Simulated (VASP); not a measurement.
# TaRu (Cmmm) in VASP: a series of runs

The runs below take TaRu through single point, with LDA.

Program: VASP 6.6.1. These are calculated values, not measurements. Logs are shortened: lines on timing, memory, paths and dates and some standing lists are left out, and cuts for length are marked.

### 1 The cell of the first run

It takes space group Cmmm (No. 65, orthorhombic). Conventional cell: a = 3.242 Å, b = 4.683 Å, c = 4.162 Å, α = 90.00°, β = 90.00°, γ = 90.00°. Ta (site symmetry mmm) has 8 Ru at 2.64 to 3.13 Å and 6 Ta at 2.85 to 3.24 Å within 3.5 Å. Ru (site symmetry mmm) has 8 Ta at 2.64 to 3.13 Å and 6 Ru at 2.85 to 3.24 Å within 3.5 Å.

### 2 Single point, LDA (strain -0.0200 x Voigt [1, 0, 0, 0, 0, 0])

The input, INCAR:

```
PREC     = Accurate       # precision mode
ENCUT    = 560            # plane-wave cutoff, eV
EDIFF    = 1E-6           # SCF threshold, eV
ISMEAR   = 0              # smearing method
SIGMA    = 0.15           # smearing width, eV
LREAL    = False          # projectors in reciprocal space
LASPH    = True           # aspherical terms in the spheres
NELM     = 120            # most SCF steps
ALGO     = Normal         # electronic algorithm
ISIF     = 2              # what is computed and relaxed
LWAVE    = False          # write WAVECAR
LCHARG   = True           # write CHGCAR
GGA      = CA             # functional
LELF     = True           # ELF
LVHAR    = True         
NBANDS   = 22             # bands
GGA_COMPAT= False
```

The input, KPOINTS:

```
regular mesh
0
Gamma
  18 18 12
```

The input, POSCAR:

```
TaRu
1.0
    1.6210395600     -2.3416130000      0.0000000000
    1.6210395600      2.3416130000      0.0000000000
    0.0000000000      0.0000000000      4.1624230000
Ta Ru
1 1
Direct
    0.5000000000      0.5000000000      0.5000000000
    0.0000000000      0.0000000000      0.0000000000
```

Potentials or basis: VASP PAW LDA potentials, release 64 (Ta_sv_GW, Ru_sv).

Command:

```sh
> cat potpaw_LDA.64/Ta_sv_GW/POTCAR potpaw_LDA.64/Ru_sv/POTCAR > POTCAR
> mpirun -np 1 vasp_std > vasp.out
```

OUTCAR:

```text
PREC = Accurate
   ENCUT = 560
   EDIFF = 1E-6
   ISMEAR = 0
   LREAL = False
   LASPH = True
   NELM = 120
   ISIF = 2
   GGA = CA

 ion  position               nearest neighbor table
   1  0.500  0.500  0.500-   2 2.64   2 2.64   2 2.64   2 2.64
   2  0.000  0.000  0.000-   1 2.64   1 2.64   1 2.64   1 2.64

  LATTYP: Found a base centered orthorhombic cell.
 ALAT       =     3.2420791200
 B/A-ratio  =     1.4445131740
 C/A-ratio  =     1.2838745897

  Lattice vectors:

 A1 = (   1.6210395600,  -2.3416130000,   0.0000000000)
 A2 = (   1.6210395600,   2.3416130000,   0.0000000000)
 A3 = (   0.0000000000,   0.0000000000,   4.1624230000)

Analysis of symmetry for initial positions (statically):
=====================================================================
 Subroutine PRICEL returns:
 Original cell was already a primitive cell.

 Routine SETGRP: Setting up the symmetry group for a
 base centered orthorhombic supercell.

 Subroutine GETGRP returns: Found  8 space group operations
 (whereof  8 operations were pure point group operations)
 out of a pool of  8 trial point group operations.

The static configuration has the point symmetry D_2h.

Analysis of symmetry for dynamics (positions and initial velocities):
=====================================================================
 Subroutine PRICEL returns:
 Original cell was already a primitive cell.

 Routine SETGRP: Setting up the symmetry group for a
 base centered orthorhombic supercell.

 Subroutine GETGRP returns: Found  8 space group operations
 (whereof  8 operations were pure point group operations)
 out of a pool of  8 trial point group operations.

The dynamic configuration has the point symmetry D_2h.

 Subroutine INISYM returns: Found  8 space group operations
 (whereof  8 operations are pure point group operations),
 and found     1 'primitive' translations

----------------------------------------------------------------------------------------

                                     Primitive cell

  volume of cell :      31.5998

  direct lattice vectors                    reciprocal lattice vectors
     1.621039560 -2.341613000  0.000000000     0.308444046 -0.213528025  0.000000000
     1.621039560  2.341613000  0.000000000     0.308444046  0.213528025  0.000000000
     0.000000000  0.000000000  4.162423000     0.000000000  0.000000000  0.240244684

  length of vectors
     2.847967819  2.847967819  4.162423000     0.375142569  0.375142569  0.240244684

  position of ions in fractional coordinates (direct lattice)
     0.500000000  0.500000000  0.500000000
     0.000000000  0.000000000  0.000000000

  ion indices of the primitive-cell ions
   primitive index   ion index
                 1           1
                 2           2

----------------------------------------------------------------------------------------

 KPOINTS: regular mesh

Automatic generation of k-mesh.
 Grid dimensions read from file:
 generate k-points for:   18   18   12

 Generating k-lattice:

  Cartesian coordinates                     Fractional coordinates (reciprocal lattice)
     0.017135780 -0.011862668  0.000000000     0.055555556  0.000000000  0.000000000
     0.017135780  0.011862668  0.000000000     0.000000000  0.055555556  0.000000000
     0.000000000  0.000000000  0.020020390     0.000000000  0.000000000  0.083333333

  Length of vectors
     0.020841254  0.020841254  0.020020390

  Shift w.r.t. Gamma in fractional coordinates (k-lattice)
     0.000000000  0.000000000  0.000000000

 Subroutine IBZKPT returns following result:
 ===========================================

 Found    637 irreducible k-points:

 Following reciprocal coordinates:
            Coordinates               Weight
  0.000000  0.000000  0.000000      1.000000
  0.055556 -0.000000  0.000000      4.000000
  0.111111 -0.000000  0.000000      4.000000
  0.166667 -0.000000  0.000000      4.000000
  0.222222 -0.000000  0.000000      4.000000
  0.277778 -0.000000  0.000000      4.000000
[... 16 lines left out ...]
 -0.277778  0.055556  0.000000      4.000000
 -0.222222  0.055556  0.000000      4.000000
 [... further k-points ...]
   k-points           NKPTS =    637   k-points in BZ     NKDIM =    637   number of bands    NBANDS=     22
   number of dos      NEDOS =    301   number of ions     NIONS =      2
   total plane-waves  NPLWV =  18432
   dimension x,y,z NGX =    24 NGY =   24 NGZ =   32
   dimension x,y,z NGXF=    48 NGYF=   48 NGZF=   64
   ions per type =               1   1
   NGX,Y,Z   is equivalent  to a cutoff of  14.01, 14.01, 12.78 a.u.
   NGXF,Y,Z  is equivalent  to a cutoff of  28.02, 28.02, 25.56 a.u.
 SYSTEM =  unknown system
   PREC   = accura    normal or accurate (medium, high low for compatibility)
   ISTART =      0    job   : 0-new  1-cont  2-samecut
   ICHARG =      2    charge: 1-file 2-atom 10-const
   ISPIN  =      1    spin polarized calculation?
   LNONCOLLINEAR =      F non collinear calculations
   LSORBIT =      F    spin-orbit coupling
   LASPH  =      T    aspherical Exc in radial PAW
   ENCUT  =  560.0 eV  41.16 Ry    6.42 a.u.   5.50  5.50  8.03*2*pi/ulx,y,z
   NELM   =    120;   NELMIN=  2; NELMDL= -5     # of ELM steps
   EDIFF  = 0.1E-05   stopping-criterion for ELM
   LREAL  =      F    real-space projection
   EDIFFG = 0.1E-04   stopping-criterion for IOM
   NSW    =      0    number of steps for IOM
   IBRION =     -1    ionic relax: 0-MD 1-quasi-New 2-CG
   NFREE  =      0    steps in history (QN), initial steepest desc. (CG)
   ISIF   =      2    stress and relaxation
   ISYM   =      2    0-nonsym 1-usesym 2-fastsym
   POTIM  = 0.5000    time-step for ionic-motion
   TEBEG  =    0.0;   TEEND  =   0.0 temperature during run
   PSTRESS=    0.0 pullay stress
   NELECT =      29.0000    total number of electrons
   NUPDOWN=      -1.0000    fix difference up-down
   EMIN   =  10.00;   EMAX   =-10.00  energy-range for DOS
   EFERMI =   0.00;   METHOD = LEGACY
   ISMEAR =     0;   SIGMA  =   0.15  broadening in eV -4-tet -1-fermi 0-gaus
   EFERMI_NEDOS =   21; number of points for ismear=-14 and -15
   IALGO  =     38    algorithm
   IMIX   =      4    mixing-type and parameters
     AMIX     =   0.40;   BMIX     =  1.00
     AMIX_MAG =   1.60;   BMIX_MAG =  1.00
  volume/ion in A,a.u.               =      15.80       106.62
  Fermi-wavevector in a.u.,A,eV,Ry     =   1.590911  3.006386 34.436310  2.530997
  Thomas-Fermi vector in A             =   2.689533
   LORBIT       =      0    0 simple, 1 ext, 2 COOP (PROOUT), +10 PAW based schemes
   GGA     = CA    functional components
   LHFCALC =     F    Hartree Fock is set to
   AEXX    =    0.0000 exact exchange contribution
   IVDW    =     0    specifies the selected vdW correction
   LEPSILON=     F    determine dielectric tensor
   LRPA    =     F    only Hartree local field effects (RPA)
 non-spin polarized calculation
 Gauss-broadening in eV      SIGMA  =   0.15
  energy-cutoff  :      560.00
  volume of cell :       31.60
 maximum number of plane-waves:       970
 NGX is ok and might be reduce to    24

 number of electron      28.9999998 magnetization

 Free energy of the ion-electron system (eV)
  ---------------------------------------------------
  ext. energy  EPLUGINS =         0.00000000
  ---------------------------------------------------
  free energy    TOTEN  =       -26.20501681 eV

  energy without entropy =      -26.18002453  energy(sigma->0) =      -26.19252067

 E-fermi :  12.5778     XC(G=0): -13.7977

 val. band max:       12.5776705737   @ k =   0.2222   0.1111   0.1667
 cond. band min:      12.5781308062   @ k =   0.1111   0.0556   0.1667
 fundamental gap:      0.0004602326
 Fermi energy:        12.5778067700

 k-point     1 :       0.0000    0.0000    0.0000
  band No.  band energies     occupation
      1     -59.7481      2.00000
      2     -54.9935      2.00000
      3     -30.0976      2.00000
      4     -29.8543      2.00000
      5     -29.6640      2.00000
      6     -21.7550      2.00000
[... 14 lines left out ...]
     21      23.8773      0.00000
     22      25.3017      0.00000

 k-point     2 :       0.0556   -0.0000    0.0000
  band No.  band energies     occupation
      1     -59.7470      2.00000
      2     -54.9916      2.00000
      3     -30.0954      2.00000
      4     -29.8592      2.00000
      5     -29.6699      2.00000
      6     -21.7541      2.00000
[... 14 lines left out ...]
     21      24.0490      0.00000
     22      25.1440      0.00000

 k-point     3 :       0.1111   -0.0000    0.0000
  band No.  band energies     occupation
      1     -59.7439      2.00000
      2     -54.9864      2.00000
      3     -30.0892      2.00000
      4     -29.8749      2.00000
      5     -29.6853      2.00000
      6     -21.7517      2.00000
[... 14 lines left out ...]
     21      24.2811      0.00000
     22      24.9066      0.00000

 k-point     4 :       0.1667   -0.0000    0.0000
  band No.  band energies     occupation
      1     -59.7392      2.00000
      2     -54.9783      2.00000
      3     -30.0796      2.00000
      4     -29.9029      2.00000
      5     -29.7048      2.00000
      6     -21.7479      2.00000
[... 14 lines left out ...]
     21      23.7152      0.00000
     22      25.2534      0.00000

 k-point     5 :       0.2222   -0.0000    0.0000
  band No.  band energies     occupation
      1     -59.7333      2.00000
      2     -54.9683      2.00000
      3     -30.0678      2.00000
      4     -29.9430      2.00000
      5     -29.7226      2.00000
      6     -21.7433      2.00000
[... 14 lines left out ...]
     21      22.8566      0.00000
     22      25.2783      0.00000

 k-point     6 :       0.2778   -0.0000    0.0000
  band No.  band energies     occupation
      1     -59.7271      2.00000
      2     -54.9576      2.00000
      3     -30.0552      2.00000
      4     -29.9905      2.00000
      5     -29.7363      2.00000
      6     -21.7812      2.00000
[... 14 lines left out ...]
     21      22.5785      0.00000
     22      24.7598      0.00000

 k-point     7 :       0.3333    0.0000    0.0000
  band No.  band energies     occupation
      1     -59.7213      2.00000
      2     -54.9476      2.00000
      3     -30.0433      2.00000
      4     -30.0381      2.00000
      5     -29.7458      2.00000
      6     -21.9277      2.00000
[... 324 lines left out ...]
      6     -22.1070      2.00000
[... 14 lines left out ...]
     21      23.6446      0.00000
     22      25.4658      0.00000

 k-point    21 :      -0.3889    0.0556    0.0000
  band No.  band energies     occupation
      1     -59.7166      2.00000
      2     -54.9388      2.00000
      3     -30.0702      2.00000
      4     -30.0366      2.00000
      5     -29.7596      2.00000
      6     -22.0242      2.00000
[... 14 lines left out ...]
     21      23.7715      0.00000
     22      24.5518      0.00000

 k-point    22 :      -0.3333    0.0556    0.0000
  band No.  band energies     occupation
      1     -59.7215      2.00000
      2     -54.9473      2.00000
      3     -30.0472      2.00000
      4     -30.0281      2.00000
      5     -29.7534      2.00000
      6     -21.9012      2.00000
[... 14 lines left out ...]
     21      23.4061      0.00000
     22      24.3394      0.00000

 k-point    23 :      -0.2778    0.0556    0.0000
  band No.  band energies     occupation
      1     -59.7274      2.00000
      2     -54.9574      2.00000
      3     -30.0593      2.00000
      4     -29.9792      2.00000
      5     -29.7444      2.00000
      6     -21.7513      2.00000
[... 14 lines left out ...]
     21      22.5216      0.00000
     22      25.0700      0.00000

 k-point    24 :      -0.2222    0.0556    0.0000
  band No.  band energies     occupation
      1     -59.7336      2.00000
      2     -54.9679      2.00000
      3     -30.0716      2.00000
      4     -29.9318      2.00000
      5     -29.7314      2.00000
      6     -21.7332      2.00000
[... 14 lines left out ...]
     21      23.4047      0.00000
     22      25.6528      0.00000

 [... further k-points ...]
[... 5 lines left out ...]
  --------------------------------------------------------------------------------------
  -------------------------------------------------------------------------------------
  Total       -1.3912745     -2.2682330     -1.6982224      0.0000000      0.0000000      0.0000000
  in kB      -70.5404883   -115.0040966    -86.1033802      0.0000000      0.0000000      0.0000000
  external PRESSURE =     -90.5493217 kB  Pullay stress =       0.0000000 kB

 VOLUME and BASIS-vectors are now :
 -----------------------------------------------------------------------------
  energy-cutoff  :      560.00
  volume of cell :       31.60
      direct lattice vectors                 reciprocal lattice vectors
     1.621039560 -2.341613000  0.000000000     0.308444046 -0.213528025  0.000000000
     1.621039560  2.341613000  0.000000000     0.308444046  0.213528025  0.000000000
     0.000000000  0.000000000  4.162423000     0.000000000  0.000000000  0.240244684

 POSITION                                       TOTAL-FORCE (eV/Angst)
 -----------------------------------------------------------------------------------
      1.62104      0.00000      2.08121        -0.000000      0.000000      0.000000
      0.00000      0.00000      0.00000         0.000000      0.000000      0.000000
 -----------------------------------------------------------------------------------
    total drift:                                0.000000      0.000000     -0.000000

  FREE ENERGIE OF THE ION-ELECTRON SYSTEM (eV)
  ---------------------------------------------------
  free  energy   TOTEN  =       -26.2050168064 eV

  energy  without entropy=      -26.1800245333  energy(sigma->0) =      -26.19252067
```

Wall time 3.6 min (1 thread of Intel Xeon Platinum 8259CL at 2.50GHz (Skylake/Cascade Lake), shared host); peak memory 0.58 GiB.

Results:

| Item | Value |
| --- | --- |
| Free energy | -26.2050 eV |
| Pressure | -9.1 GPa |
| Band gap on the k mesh | zero (an odd number of electrons rules out a gap without spin polarisation) |

Caveat: the cell differs from its parent crystal (strain -0.0200 x Voigt [1, 0, 0, 0, 0, 0]); the cell stands under tension; spin-orbit coupling is left out, which moves the levels of the heavy elements.

### 3 Single point, LDA (strain -0.0400 x Voigt [1, 0, 0, 0, 0, 0])

The input, INCAR:

```
ALGO     = Normal         # electronic algorithm
EDIFF    = 1E-6           # SCF threshold, eV
ENCUT    = 560            # plane-wave cutoff, eV
GGA      = CA             # functional
GGA_COMPAT= F            
ISIF     = 2              # what is computed and relaxed
ISMEAR   = 0              # smearing method
LASPH    = T              # aspherical terms in the spheres
LCHARG   = F              # write CHGCAR
LREAL    = F              # projectors in reciprocal space
LWAVE    = F              # write WAVECAR
NBANDS   = 22             # bands
NELM     = 120            # most SCF steps
PREC     = Accurate       # precision mode
SIGMA    = 0.15           # smearing width, eV
```

The input, KPOINTS:

```
k-points
0
Gamma
  18 18 12
```

The input, POSCAR:

```
TaRu
1.0
    1.5879571200     -2.3416130000      0.0000000000
    1.5879571200      2.3416130000      0.0000000000
    0.0000000000      0.0000000000      4.1624230000
Ta Ru
1 1
Direct
    0.5000000000      0.5000000000      0.5000000000
    0.0000000000      0.0000000000      0.0000000000
```

Potentials or basis: VASP PAW LDA potentials, release 64 (Ta_sv_GW, Ru_sv).

Command:

```sh
> cat potpaw_LDA.64/Ta_sv_GW/POTCAR potpaw_LDA.64/Ru_sv/POTCAR > POTCAR
> mpirun -np 1 vasp_std > vasp.out
```

Wall time 2.4 min (1 thread of Intel Xeon 6975P-C (Granite Rapids), shared host); peak memory 0.57 GiB.

It converged, with:

```
Free energy            : -26.2196 eV
Pressure               : -3.8 GPa
Band gap on the k mesh : zero (an odd number of electrons rules out a gap without spin polarisation)
```

Stress tensor (GPa, compression positive):
```
-0.72  0.00  0.00
 0.00 -8.47  0.00
 0.00  0.00 -2.28
```

Levels at points of the mesh, in eV from the Fermi level:
| k point | band 11 | band 12 | band 13 | band 14 | band 15 | band 16 | band 17 | band 18 |
| --- | --- | --- | --- | --- | --- | --- | --- | --- |
| (0.00, 0.00, 0.00) | -3.64 | -2.80 | -2.04 | -0.38 | -0.25 | 0.66 | 2.44 | 3.18 |
| (0.50, 0.00, 0.00) | -3.27 | -2.64 | -2.11 | -1.62 | -0.89 | 0.23 | 2.74 | 3.76 |
| (0.50, 0.50, 0.00) | -5.50 | -4.17 | 0.47 | 1.08 | 1.72 | 3.00 | 4.05 | 5.47 |
| (0.00, 0.00, 0.50) | -3.07 | -2.08 | -1.20 | -1.08 | -1.05 | -0.54 | -0.22 | 2.13 |
| (0.50, 0.00, 0.50) | -3.85 | -3.48 | -0.07 | 0.52 | 1.04 | 1.59 | 2.46 | 4.00 |
| (0.50, 0.50, 0.50) | -3.88 | -3.24 | -2.07 | -1.26 | 0.38 | 1.13 | 1.56 | 6.60 |

Caveat: the cell differs from its parent crystal (strain -0.0400 x Voigt [1, 0, 0, 0, 0, 0]); the stress differs along the axes, from -8 to -1 GPa; spin-orbit coupling is left out, which moves the levels of the heavy elements.
